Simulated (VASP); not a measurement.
Write the native input for VASP 6.6.1 that does the following.

| Property | Result |
| --- | --- |
| Task | single point |
| Functional | r2SCAN |
| Potentials or basis | VASP PAW PBE potentials, release 64 (Ga_d, N) |
| Cutoff | 660 eV |
| k mesh | 10 × 10 × 10 |
| Occupations | gaussian, width 0.01 eV |
| Spin | no spin polarisation |
| Dipole correction | no |
| Further INCAR settings | ALGO = Normal; EDIFF = 1e-06; NBANDS = 16 |

GaN:

```xyz
2
Lattice="0.0000 2.2489 2.2489 2.2489 0.0000 2.2489 2.2489 2.2489 0.0000" Properties=species:S:1:pos:R:3 pbc="T T T"
Ga   -0.0100   -0.0100   -0.0100
N     1.1245    1.1245    1.1245
```

This cell differs from its parent crystal: atom 1 moved by [-0.01, -0.01, -0.01] A.

These files were run (other wordings do the same):

POSCAR

```
GaN
1.0
    0.0000000000      2.2489418147      2.2489418147
    2.2489418147      0.0000000000      2.2489418147
    2.2489418147      2.2489418147      0.0000000000
Ga N
1 1
Direct
   -0.0022232678     -0.0022232678     -0.0022232678
    0.2500000000      0.2500000000      0.2500000000
```

INCAR.step1

```
PREC = Accurate
ENCUT = 660
ISMEAR = 0
SIGMA = 0.01
LREAL = F
LASPH = T
NELM = 120
NBANDS = 16
GGA = PE
ALGO = Normal
EDIFF = 1E-5
LWAVE = T
LCHARG = F
GGA_COMPAT = F
```

INCAR.step2

```
PREC = Accurate
ENCUT = 660
EDIFF = 1E-6
ISMEAR = 0
SIGMA = 0.01
LREAL = F
LASPH = T
NELM = 120
ALGO = Normal
ISIF = 2
LWAVE = F
LCHARG = F
METAGGA = R2SCAN
LMIXTAU = T
NBANDS = 16
ISTART = 1
GGA_COMPAT = F
```

KPOINTS

```
regular mesh
0
Gamma
  10 10 10
```

Potentials or basis: VASP PAW PBE potentials, release 64 (Ga_d, N).

The run is started by

```console
$ cat potpaw_PBE.64/Ga_d/POTCAR potpaw_PBE.64/N/POTCAR > POTCAR
$ cp INCAR.step1 INCAR
$ mpirun -np 1 vasp_std > vasp.out
$ cp INCAR.step2 INCAR
$ mpirun -np 1 vasp_std > vasp.out
```

It gave:

```
Pressure               : 1.1 GPa
Largest force          : 0.217 eV/Å
Band gap on the k mesh : 2.12 eV
```

Caveat: the cell differs from its parent crystal (atom 1 moved by [-0.01, -0.01, -0.01] A); the PAW data sets were made with another functional, which shifts forces and pressure a little.

Wall time 3.4 min on 1 thread of Intel(R) Xeon(R) Processor (Emerald Rapids), with other jobs on the host, peak memory 0.21 GiB.
